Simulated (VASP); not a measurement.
# Cs2Ta (P6/mmm) in VASP: further runs

Runs on Cs2Ta. Level: PBE. Tasks: single point, relaxation of cell and atoms.

All numbers are computed with VASP 6.6.1; they aren't measurements. Logs are shortened: lines on timing, memory, paths and dates and some standing lists are left out, and cuts for length are marked.

### Step 1. The cell of the first run

It takes space group P6/mmm (No. 191, hexagonal). The conventional cell has a = 6.704 Å, b = 6.704 Å, c = 3.201 Å, α = 90.00°, β = 90.00°, γ = 120.00°. Cs (site symmetry -6m2) has 5 Cs at 3.20 to 3.87 Å and 6 Ta at 4.19 Å within 4.2 Å. Within 4.2 Å of Ta (site symmetry 6/mmm) lie 2 Ta at 3.20 Å and 12 Cs at 4.19 Å.

### Step 2. Single point, PBE

File INCAR:

```
ALGO = Fast ; EDIFF = 1E-7
ENCUT = 520 ; GGA = PE
ISIF = 2 ; ISMEAR = 0
LASPH = True ; LCHARG = False
LREAL = False ; LWAVE = False
NBANDS = 22 ; NELM = 100
PREC = Accurate ; SIGMA = 0.1
```

File KPOINTS:

```
k-points
0
Gamma
  3 3 6
```

File POSCAR:

```
Cs2Ta
1.0
    6.7044010792      0.0000000000      0.0000000000
   -3.3522005396      5.8061816517      0.0000000000
    0.0000000000      0.0000000000      3.2007752913
Cs Ta
2 1
Direct
    0.3333333333      0.6666666667      0.5000000000
    0.6666666667      0.3333333333      0.5000000000
    0.0000000000      0.0000000000      0.0000000000
```

Potentials or basis: VASP PAW PBE potentials, release 64 (Cs_sv, Ta_pv).

Command:

```bash
$ cat potpaw_PBE.64/Cs_sv/POTCAR potpaw_PBE.64/Ta_pv/POTCAR > POTCAR
$ mpirun -np 1 vasp_std > vasp.out
```

OUTCAR:

```text
EDIFF = 1E-7
   ENCUT = 520
   GGA = PE
   ISIF = 2
   ISMEAR = 0
   LASPH = True
   LREAL = False
   NELM = 100
   PREC = Accurate

 ion  position               nearest neighbor table
   1  0.333  0.667  0.500-
   2  0.667  0.333  0.500-
   3  0.000  0.000  0.000-

  LATTYP: Found a hexagonal cell.
 ALAT       =     6.7044010792
 C/A-ratio  =     0.4774140529

  Lattice vectors:

 A1 = (   6.7044010792,   0.0000000000,   0.0000000000)
 A2 = (  -3.3522005396,   5.8061816517,   0.0000000000)
 A3 = (   0.0000000000,   0.0000000000,   3.2007752913)

Analysis of symmetry for initial positions (statically):
=====================================================================
 Subroutine PRICEL returns:
 Original cell was already a primitive cell.

 Routine SETGRP: Setting up the symmetry group for a
 hexagonal supercell.

 Subroutine GETGRP returns: Found 24 space group operations
 (whereof 24 operations were pure point group operations)
 out of a pool of 24 trial point group operations.

The static configuration has the point symmetry D_6h.

Analysis of symmetry for dynamics (positions and initial velocities):
=====================================================================
 Subroutine PRICEL returns:
 Original cell was already a primitive cell.

 Routine SETGRP: Setting up the symmetry group for a
 hexagonal supercell.

 Subroutine GETGRP returns: Found 24 space group operations
 (whereof 24 operations were pure point group operations)
 out of a pool of 24 trial point group operations.

The dynamic configuration has the point symmetry D_6h.

 Subroutine INISYM returns: Found 24 space group operations
 (whereof 24 operations are pure point group operations),
 and found     1 'primitive' translations

----------------------------------------------------------------------------------------

                                     Primitive cell

  volume of cell :     124.5965

  direct lattice vectors                    reciprocal lattice vectors
     6.704401079  0.000000000  0.000000000     0.149155754  0.086115115  0.000000000
    -3.352200540  5.806181652  0.000000000     0.000000000  0.172230230  0.000000000
     0.000000000  0.000000000  3.200775291     0.000000000  0.000000000  0.312424306

  length of vectors
     6.704401079  6.704401079  3.200775291     0.172230230  0.172230230  0.312424306

  position of ions in fractional coordinates (direct lattice)
     0.333333333  0.666666667  0.500000000
     0.666666667  0.333333333  0.500000000
     0.000000000  0.000000000  0.000000000

  ion indices of the primitive-cell ions
   primitive index   ion index
                 1           1
                 2           2
                 3           3

----------------------------------------------------------------------------------------

 KPOINTS: k-points

Automatic generation of k-mesh.
 Grid dimensions read from file:
 generate k-points for:    3    3    6

 Generating k-lattice:

  Cartesian coordinates                     Fractional coordinates (reciprocal lattice)
     0.049718585  0.028705038  0.000000000     0.333333333 -0.000000000  0.000000000
     0.000000000  0.057410077  0.000000000     0.000000000  0.333333333  0.000000000
     0.000000000  0.000000000  0.052070718     0.000000000  0.000000000  0.166666667

  Length of vectors
     0.057410077  0.057410077  0.052070718

  Shift w.r.t. Gamma in fractional coordinates (k-lattice)
     0.000000000  0.000000000  0.000000000

 Subroutine IBZKPT returns following result:
 ===========================================

 Found     12 irreducible k-points:

 Following reciprocal coordinates:
            Coordinates               Weight
  0.000000  0.000000  0.000000      1.000000
  0.333333 -0.000000  0.000000      6.000000
  0.333333  0.333333  0.000000      2.000000
  0.000000  0.000000  0.166667      2.000000
  0.333333 -0.000000  0.166667     12.000000
  0.333333  0.333333  0.166667      4.000000
  0.000000  0.000000  0.333333      2.000000
  0.333333 -0.000000  0.333333     12.000000
  0.333333  0.333333  0.333333      4.000000
  0.000000  0.000000  0.500000      1.000000
  0.333333 -0.000000  0.500000      6.000000
  0.333333  0.333333  0.500000      2.000000
   k-points           NKPTS =     12   k-points in BZ     NKDIM =     12   number of bands    NBANDS=     22
   number of dos      NEDOS =    301   number of ions     NIONS =      3
   total plane-waves  NPLWV =  60000
   dimension x,y,z NGX =    50 NGY =   50 NGZ =   24
   dimension x,y,z NGXF=   100 NGYF=  100 NGZF=   48
   ions per type =               2   1
   NGX,Y,Z   is equivalent  to a cutoff of  12.40, 12.40, 12.47 a.u.
   NGXF,Y,Z  is equivalent  to a cutoff of  24.80, 24.80, 24.93 a.u.
 SYSTEM =  unknown system
   PREC   = accura    normal or accurate (medium, high low for compatibility)
   ISTART =      0    job   : 0-new  1-cont  2-samecut
   ICHARG =      2    charge: 1-file 2-atom 10-const
   ISPIN  =      1    spin polarized calculation?
   LNONCOLLINEAR =      F non collinear calculations
   LSORBIT =      F    spin-orbit coupling
   LASPH  =      T    aspherical Exc in radial PAW
   ENCUT  =  520.0 eV  38.22 Ry    6.18 a.u.  12.47 12.47  5.95*2*pi/ulx,y,z
   NELM   =    100;   NELMIN=  2; NELMDL= -5     # of ELM steps
   EDIFF  = 0.1E-06   stopping-criterion for ELM
   LREAL  =      F    real-space projection
   EDIFFG = 0.1E-05   stopping-criterion for IOM
   NSW    =      0    number of steps for IOM
   IBRION =     -1    ionic relax: 0-MD 1-quasi-New 2-CG
   NFREE  =      0    steps in history (QN), initial steepest desc. (CG)
   ISIF   =      2    stress and relaxation
   ISYM   =      2    0-nonsym 1-usesym 2-fastsym
   POTIM  = 0.5000    time-step for ionic-motion
   TEBEG  =    0.0;   TEEND  =   0.0 temperature during run
   PSTRESS=    0.0 pullay stress
   NELECT =      29.0000    total number of electrons
   NUPDOWN=      -1.0000    fix difference up-down
   EMIN   =  10.00;   EMAX   =-10.00  energy-range for DOS
   EFERMI =   0.00;   METHOD = LEGACY
   ISMEAR =     0;   SIGMA  =   0.10  broadening in eV -4-tet -1-fermi 0-gaus
   EFERMI_NEDOS =   21; number of points for ismear=-14 and -15
   IALGO  =     68    algorithm
   IMIX   =      4    mixing-type and parameters
     AMIX     =   0.40;   BMIX     =  1.00
     AMIX_MAG =   1.60;   BMIX_MAG =  1.00
  volume/ion in A,a.u.               =      41.53       280.27
  Fermi-wavevector in a.u.,A,eV,Ry     =   1.007022  1.902995 13.797573  1.014093
  Thomas-Fermi vector in A             =   2.139801
   LORBIT       =      0    0 simple, 1 ext, 2 COOP (PROOUT), +10 PAW based schemes
   GGA     = PE    functional components
   LHFCALC =     F    Hartree Fock is set to
   AEXX    =    0.0000 exact exchange contribution
   IVDW    =     0    specifies the selected vdW correction
   LEPSILON=     F    determine dielectric tensor
   LRPA    =     F    only Hartree local field effects (RPA)
 non-spin polarized calculation
 RMM-DIIS sequential band-by-band and
 Gauss-broadening in eV      SIGMA  =   0.10
  energy-cutoff  :      520.00
  volume of cell :      124.60
 maximum number of plane-waves:      3396
 NGX is ok and might be reduce to    50

 number of electron      29.0000001 magnetization

 Free energy of the ion-electron system (eV)
  ---------------------------------------------------
  ext. energy  EPLUGINS =         0.00000000
  ---------------------------------------------------
  free energy    TOTEN  =        -7.86879970 eV

  energy without entropy =       -7.83111668  energy(sigma->0) =       -7.84995819

 E-fermi :   2.9595     XC(G=0):  -8.7244

 val. band max:        2.8877594152   @ k =   0.3333  -0.0000   0.0000
 cond. band min:       2.9914985589   @ k =   0.3333  -0.0000   0.1667
 fundamental gap:      0.1037391437
 Fermi energy:         2.9595217150

 k-point     1 :       0.0000    0.0000    0.0000
  band No.  band energies     occupation
      1     -32.0509      2.00000
      2     -32.0509      2.00000
      3     -31.4429      2.00000
      4     -20.7160      2.00000
      5     -20.5122      2.00000
      6      -7.8539      2.00000
[... 14 lines left out ...]
     21       5.6320      0.00000
     22       6.1521      0.00000

 k-point     2 :       0.3333   -0.0000    0.0000
  band No.  band energies     occupation
      1     -32.0509      2.00000
      2     -32.0509      2.00000
      3     -31.4429      2.00000
      4     -20.6737      2.00000
      5     -20.5563      2.00000
      6      -7.9217      2.00000
[... 14 lines left out ...]
     21       5.4971      0.00000
     22       5.8751      0.00000

 k-point     3 :       0.3333    0.3333    0.0000
  band No.  band energies     occupation
      1     -32.0509      2.00000
      2     -32.0509      2.00000
      3     -31.4429      2.00000
      4     -20.6154      2.00000
      5     -20.6154      2.00000
      6      -8.0208      2.00000
[... 14 lines left out ...]
     21       5.3195      0.00000
     22       5.3195      0.00000

 k-point     4 :       0.0000    0.0000    0.1667
  band No.  band energies     occupation
      1     -32.0450      2.00000
      2     -32.0450      2.00000
      3     -31.5060      2.00000
      4     -20.5450      2.00000
      5     -20.3443      2.00000
      6      -7.6726      2.00000
[... 14 lines left out ...]
     21       6.1648      0.00000
     22       6.5802      0.00000

 k-point     5 :       0.3333   -0.0000    0.1667
  band No.  band energies     occupation
      1     -32.0450      2.00000
      2     -32.0450      2.00000
      3     -31.5060      2.00000
      4     -20.5034      2.00000
      5     -20.3878      2.00000
      6      -7.7393      2.00000
[... 117 lines left out ...]
 k-point    10 :       0.0000    0.0000    0.5000
  band No.  band energies     occupation
      1     -32.0273      2.00000
      2     -32.0273      2.00000
      3     -31.6912      2.00000
      4     -19.9529      2.00000
      5     -19.7657      2.00000
      6      -9.3681      2.00000
[... 14 lines left out ...]
     21       5.0835      0.00000
     22       8.1664      0.00000

 k-point    11 :       0.3333   -0.0000    0.5000
  band No.  band energies     occupation
      1     -32.0273      2.00000
      2     -32.0273      2.00000
      3     -31.6912      2.00000
      4     -19.9143      2.00000
      5     -19.8062      2.00000
      6      -9.3023      2.00000
[... 14 lines left out ...]
     21       6.2595      0.00000
     22       6.7190      0.00000

 k-point    12 :       0.3333    0.3333    0.5000
  band No.  band energies     occupation
      1     -32.0273      2.00000
      2     -32.0273      2.00000
      3     -31.6912      2.00000
      4     -19.8608      2.00000
      5     -19.8608      2.00000
      6      -9.2144      2.00000
[... 14 lines left out ...]
     21       6.2860      0.00000
     22       6.7313      0.00000

------------------------ aborting loop because EDIFF is reached ----------------------------------------

  FORCE on cell =-STRESS in cart. coord.  units (eV):
  Direction    XX          YY          ZZ          XY          YZ          ZX
  --------------------------------------------------------------------------------------
  -------------------------------------------------------------------------------------
  Total        0.0445546      0.0445546      0.2056494      0.0000000      0.0000000      0.0000000
  in kB        0.5729245      0.5729245      2.6444307      0.0000000      0.0000000      0.0000000
  external PRESSURE =       1.2634266 kB  Pullay stress =       0.0000000 kB

 VOLUME and BASIS-vectors are now :
 -----------------------------------------------------------------------------
  energy-cutoff  :      520.00
  volume of cell :      124.60
      direct lattice vectors                 reciprocal lattice vectors
     6.704401079  0.000000000  0.000000000     0.149155754  0.086115115  0.000000000
    -3.352200540  5.806181652  0.000000000     0.000000000  0.172230230  0.000000000
     0.000000000  0.000000000  3.200775291     0.000000000  0.000000000  0.312424306

 POSITION                                       TOTAL-FORCE (eV/Angst)
 -----------------------------------------------------------------------------------
     -0.00000      3.87079      1.60039         0.000000      0.000000      0.000000
      3.35220      1.93539      1.60039        -0.000000     -0.000000      0.000000
      0.00000      0.00000      0.00000         0.000000      0.000000      0.000000
 -----------------------------------------------------------------------------------
    total drift:                                0.000000     -0.000000      0.000000

  FREE ENERGIE OF THE ION-ELECTRON SYSTEM (eV)
  ---------------------------------------------------
  free  energy   TOTEN  =        -7.8687996959 eV

  energy  without entropy=       -7.8311166790  energy(sigma->0) =       -7.84995819
```

It took 94 s on 1 thread of Intel Xeon 8259CL, shared host; peak memory 0.21 GiB.

Results:

```
Free energy            : -7.8688 eV
Pressure               : 0.1 GPa
Band gap on the k mesh : zero (an odd number of electrons rules out a gap without spin polarisation)
```

Caveat: the k points lie up to 0.36 Å⁻¹ apart, too coarse for converged energies and pressures of a metal; spin-orbit coupling is left out, which moves the levels of the heavy elements.

(Continued in part 2 of 2.)

The gap in the log of VASP goes by the Fermi energy; the results here count the filled bands.